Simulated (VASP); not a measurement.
# Bi (P4_2/mnm) in VASP: single point with PBE

Aim: the single point of Bi with PBE.

All numbers are computed with VASP 6.6.1; they aren't measurements. Logs are shortened: lines on timing, memory, paths and dates and some standing lists are left out, and cuts for length are marked.

### Step 1. The cell of the first run

The typed cell holds 4 atoms: a = 4.947 Å, b = 4.947 Å, c = 5.191 Å, α = 90.00°, β = 90.00°, γ = 90.00°.

### Step 2. Single point, PBE

INCAR

```
SYSTEM = Bi
ALGO = Fast ; EDIFF = 1E-6
ENCUT = 520 ; GGA = PE
ISIF = 2 ; ISMEAR = 0
LASPH = .TRUE. ; LCHARG = .FALSE.
LREAL = .FALSE. ; LWAVE = .FALSE.
NBANDS = 38 ; NELM = 80
PREC = Accurate ; SIGMA = 0.1
```

KPOINTS

```
k-points
0
G
  8 8 8
  0 0 0
```

POSCAR

```
Bi
1.0
    4.9465703641      0.0000000000      0.0000000000
    0.0000000000      4.9465703641      0.0000000000
    0.0000000000      0.0000000000      5.1914635530
Bi
4
Direct
    0.7499293763      0.7499293763      0.0000000000
    0.7500706237      0.2499293763      0.5000000000
    0.2500706237      0.2500706237      0.0000000000
    0.2499293763      0.7500706237      0.5000000000
```

Potentials or basis: VASP PAW PBE potentials, release 64 (Bi_d).

The run is started by

```sh
> cat potpaw_PBE.64/Bi_d/POTCAR > POTCAR
> mpirun -np 1 vasp_std > vasp.out
```

OUTCAR:

```text
SYSTEM = Bi
   EDIFF = 1E-6
   ENCUT = 520
   GGA = PE
   ISIF = 2
   ISMEAR = 0
   LASPH = .TRUE.
   LREAL = .FALSE.
   NELM = 80
   PREC = Accurate

 ion  position               nearest neighbor table
   1  0.750  0.750  0.000-   3 3.50   3 3.50   3 3.50   3 3.50   2 3.59   4 3.59   2 3.59   4 3.59
                             2 3.59   2 3.59   4 3.59   4 3.59
   2  0.750  0.250  0.500-   4 3.50   4 3.50   4 3.50   4 3.50   1 3.59   3 3.59   1 3.59   1 3.59
                             3 3.59   3 3.59   1 3.59   3 3.59
   3  0.250  0.250  0.000-   1 3.50   1 3.50   1 3.50   1 3.50   4 3.59   2 3.59   4 3.59   4 3.59
                             4 3.59   2 3.59   2 3.59   2 3.59
   4  0.250  0.750  0.500-   2 3.50   2 3.50   2 3.50   2 3.50   3 3.59   1 3.59   3 3.59   1 3.59
                             3 3.59   3 3.59   1 3.59   1 3.59

  LATTYP: Found a simple tetragonal cell.
 ALAT       =     4.9465703641
 C/A-ratio  =     1.0495076732

  Lattice vectors:

 A1 = (   4.9465703641,   0.0000000000,   0.0000000000)
 A2 = (   0.0000000000,   4.9465703641,   0.0000000000)
 A3 = (   0.0000000000,   0.0000000000,   5.1914635530)

Analysis of symmetry for initial positions (statically):
=====================================================================
 Subroutine PRICEL returns:
 Original cell was already a primitive cell.

 Routine SETGRP: Setting up the symmetry group for a
 simple tetragonal supercell.

 Subroutine GETGRP returns: Found 16 space group operations
 (whereof  8 operations were pure point group operations)
 out of a pool of 16 trial point group operations.

The static configuration has the point symmetry D_2h.
 The point group associated with its full space group is D_4h.

Analysis of symmetry for dynamics (positions and initial velocities):
=====================================================================
 Subroutine PRICEL returns:
 Original cell was already a primitive cell.

 Routine SETGRP: Setting up the symmetry group for a
 simple tetragonal supercell.

 Subroutine GETGRP returns: Found 16 space group operations
 (whereof  8 operations were pure point group operations)
 out of a pool of 16 trial point group operations.

The dynamic configuration has the point symmetry D_2h.
 The point group associated with its full space group is D_4h.

 Subroutine INISYM returns: Found 16 space group operations
 (whereof  8 operations are pure point group operations),
 and found     1 'primitive' translations

[... 100 lines left out ...]
   EDIFFG = 0.1E-04   stopping-criterion for IOM
   NSW    =      0    number of steps for IOM
   IBRION =     -1    ionic relax: 0-MD 1-quasi-New 2-CG
   NFREE  =      0    steps in history (QN), initial steepest desc. (CG)
   ISIF   =      2    stress and relaxation
   ISYM   =      2    0-nonsym 1-usesym 2-fastsym
   POTIM  = 0.5000    time-step for ionic-motion
   TEBEG  =    0.0;   TEEND  =   0.0 temperature during run
   PSTRESS=    0.0 pullay stress
   NELECT =      60.0000    total number of electrons
   NUPDOWN=      -1.0000    fix difference up-down
   EMIN   =  10.00;   EMAX   =-10.00  energy-range for DOS
   EFERMI =   0.00;   METHOD = LEGACY
   ISMEAR =     0;   SIGMA  =   0.10  broadening in eV -4-tet -1-fermi 0-gaus
   EFERMI_NEDOS =   21; number of points for ismear=-14 and -15
   IALGO  =     68    algorithm
   IMIX   =      4    mixing-type and parameters
     AMIX     =   0.40;   BMIX     =  1.00
     AMIX_MAG =   1.60;   BMIX_MAG =  1.00
  volume/ion in A,a.u.               =      31.76       214.31
  Fermi-wavevector in a.u.,A,eV,Ry     =   1.274948  2.409303 22.116171  1.625493
  Thomas-Fermi vector in A             =   2.407688
   LORBIT       =      0    0 simple, 1 ext, 2 COOP (PROOUT), +10 PAW based schemes
   GGA     = PE    functional components
   LHFCALC =     F    Hartree Fock is set to
   AEXX    =    0.0000 exact exchange contribution
   IVDW    =     0    specifies the selected vdW correction
   LEPSILON=     F    determine dielectric tensor
   LRPA    =     F    only Hartree local field effects (RPA)
 non-spin polarized calculation
 RMM-DIIS sequential band-by-band and
 Gauss-broadening in eV      SIGMA  =   0.10
  energy-cutoff  :      520.00
  volume of cell :      127.03
 maximum number of plane-waves:      3440
 NGX is ok and might be reduce to    40
   NGX = 19   NGY = 19   NGZ = 19

 number of electron      59.9999982 magnetization

 Free energy of the ion-electron system (eV)
  ---------------------------------------------------
  ext. energy  EPLUGINS =         0.00000000
  ---------------------------------------------------
  free energy    TOTEN  =       -14.83824209 eV

  energy without entropy =      -14.82491304  energy(sigma->0) =      -14.83157757

 E-fermi :   7.7325     XC(G=0): -10.1993

 val. band max:        7.7309586365   @ k =   0.1250   0.0000   0.3750
 cond. band min:       7.7709511758   @ k =   0.0000   0.0000   0.0000
 fundamental gap:      0.0399925393
 Fermi energy:         7.7324739586

 k-point     1 :       0.0000    0.0000    0.0000
  band No.  band energies     occupation
      1     -15.4115      2.00000
      2     -15.4051      2.00000
      3     -15.4051      2.00000
      4     -15.3616      2.00000
      5     -15.3523      2.00000
      6     -15.3523      2.00000
[... 973 lines left out ...]
     37      14.4112      0.00000
     38      14.4112      0.00000

 [... further k-points ...]

------------------------ aborting loop because EDIFF is reached ----------------------------------------

  FORCE on cell =-STRESS in cart. coord.  units (eV):
  Direction    XX          YY          ZZ          XY          YZ          ZX
  --------------------------------------------------------------------------------------
  -------------------------------------------------------------------------------------
  Total       -0.0727247     -0.0727247     -0.0627790     -0.0000000      0.0000000      0.0000000
  in kB       -0.9172641     -0.9172641     -0.7918210     -0.0000000      0.0000000      0.0000000
  external PRESSURE =      -0.8754498 kB  Pullay stress =       0.0000000 kB

 VOLUME and BASIS-vectors are now :
 -----------------------------------------------------------------------------
  energy-cutoff  :      520.00
  volume of cell :      127.03
      direct lattice vectors                 reciprocal lattice vectors
     4.946570364  0.000000000  0.000000000     0.202160270  0.000000000  0.000000000
     0.000000000  4.946570364  0.000000000     0.000000000  0.202160270  0.000000000
     0.000000000  0.000000000  5.191463553     0.000000000  0.000000000  0.192623908

 POSITION                                       TOTAL-FORCE (eV/Angst)
 -----------------------------------------------------------------------------------
      3.70958      3.70958      0.00000         0.000045      0.000045     -0.000000
      3.71028      1.23629      2.59573        -0.000045      0.000045     -0.000000
      1.23699      1.23699      0.00000        -0.000045     -0.000045      0.000000
      1.23629      3.71028      2.59573         0.000045     -0.000045      0.000000
 -----------------------------------------------------------------------------------
    total drift:                               -0.000000     -0.000000     -0.000000

  FREE ENERGIE OF THE ION-ELECTRON SYSTEM (eV)
  ---------------------------------------------------
  free  energy   TOTEN  =       -14.8382420868 eV

  energy  without entropy=      -14.8249130444  energy(sigma->0) =      -14.83157757
```

It took 5.6 min on 1 thread of Intel Xeon 6975P-C, shared host; peak memory 0.41 GiB.

Results:

| Property | Result |
| --- | --- |
| Free energy | -14.8382 eV |
| Pressure | -0.1 GPa |
| Band gap on the k mesh | zero (band 30 reaches 10.65 eV, above the bottom of band 31 at 6.55 eV) |

Levels at points of the mesh, in eV from the Fermi level:
```
           k point  band 26  band 27  band 28  band 29  band 30  band 31  band 32  band 33  band 34  band 35
(0.00, 0.00, 0.00)    -4.25    -4.25     0.04     0.04     0.37     0.37     0.74     0.74     3.91     3.91
(0.50, 0.00, 0.00)    -2.85    -2.50    -2.50    -1.15    -1.15    -0.03    -0.03     1.78     1.78     2.02
(0.50, 0.50, 0.00)    -3.02    -3.02    -3.02    -1.18    -1.18    -1.18    -1.18     3.54     3.54     3.54
(0.00, 0.00, 0.50)    -2.70    -2.70    -2.70    -0.89    -0.89    -0.28    -0.28     2.27     2.27     2.27
(0.50, 0.00, 0.50)    -2.61    -2.60    -2.60    -0.99    -0.99    -0.99    -0.99     2.90     2.90     2.91
(0.50, 0.50, 0.50)    -5.15    -5.15    -5.15     2.92     2.92     2.92     2.92     3.65     3.65     3.65
```

Caveat: spin-orbit coupling is left out, which moves the levels of the heavy elements.
